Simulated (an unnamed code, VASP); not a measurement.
## C in VASP and in the unnamed code

The input INCAR:

```
PREC = Accurate ; ENCUT = 520
EDIFF = 1E-7 ; ISMEAR = -1
SIGMA = 0.03 ; LREAL = False
LASPH = True ; NELM = 60
ALGO = Normal ; ISIF = 2
LWAVE = False ; LCHARG = False
GGA = PS ; NBANDS = 11
```

File KPOINTS:

```
Automatic mesh
0
Gamma
  17 17 17
```

Contents of POSCAR:

```
C
1.0
    1.2321061982      0.7113568452      3.3581305584
   -1.2321061982      0.7113568452      3.3581305584
    0.0000000000     -1.4227136904      3.3581305584
C
2
Direct
    0.1640000000      0.1640000000      0.1640000000
    0.8360000000      0.8360000000      0.8360000000
```

Input for the unnamed code:

```yaml
crystal:
  lattice:
    - [1.2321061982, 0.7113568452, 3.3581305584]
    - [-1.2321061982, 0.7113568452, 3.3581305584]
    - [0.0, -1.4227136904, 3.3581305584]
  atoms:
    - { symbol: C, position: [0.164, 0.164, 0.164] }
    - { symbol: C, position: [0.836, 0.836, 0.836] }
kpoints:
  mp_grid: { grid: [17, 17, 17] }
  band_path:
    path:
      - [0.0, 0.0, 0.0]
      - [0.5, 0.5, 0.5]
      - [0.8034183602, 0.1965816398, 0.5]
      - [0.5, -0.1965816398, 0.1965816398]
      - [0.5, 0.0, 0.0]
      - [0.0, 0.0, 0.0]
      - [0.3482908199, -0.3482908199, 0.0]
      - [0.6517091801, 0.0, 0.3482908199]
      - [0.5, 0.0, 0.5]
    npoints: 5
scf:
  occupations: { method: fermi_dirac, width: 0.03 }
hamiltonian:
  xc: pbesol
  pseudopotentials: { kind: all_electron, lapw: { basis_error: 0.0005 } }
output:
  forces: true
  stress: true
  eigenvalues: true
```

Change from the starting cell: volume scaled by 1.01.

Alike in both runs: task single point; functional PBEsol; k mesh 17 × 17 × 17; occupations fermi-dirac, width 0.03 eV; no spin polarisation.

|  | VASP | unnamed code |
| --- | --- | --- |
| version | VASP 6.6.1 | unnamed code |
| potentials or method | VASP PAW PBE potentials, release 64 (C), cutoff 520 eV | all-electron LAPW, scalar-relativistic |

The unnamed code gave:

```
pressure (GPa)                                                : -1.7
traceless stress, the component that is largest in VASP (GPa) : 2.51
rms of the force components (eV/Å)                            : 0.508
```

Question: What did VASP give for the same quantities?

Answer: Pressure (GPa): -1.0; traceless stress, the component that is largest in VASP (GPa): 1.72; rms of the force components (eV/Å): 0.505.

VASP's potentials were made for PBE, not for PBEsol. Atom by atom the forces differ by 0.003 eV/Å (rms over components). The unnamed code ran all-electron here, and VASP with PAW potentials.

Time and hardware:

- unnamed code: 25 s of wall time on 1 thread of an Intel Xeon 6975P-C (Granite Rapids), started by `dft run input.yaml --threads 1 --pin off --max-ram 3072MiB --backend cpu --events-out ev --progress --plain --runs-dir out`.

Each run was timed once on a shared host, so it is rough. A run may also have computed things that aren't shown. The unnamed code was a development build. These times show the scale of the cost.
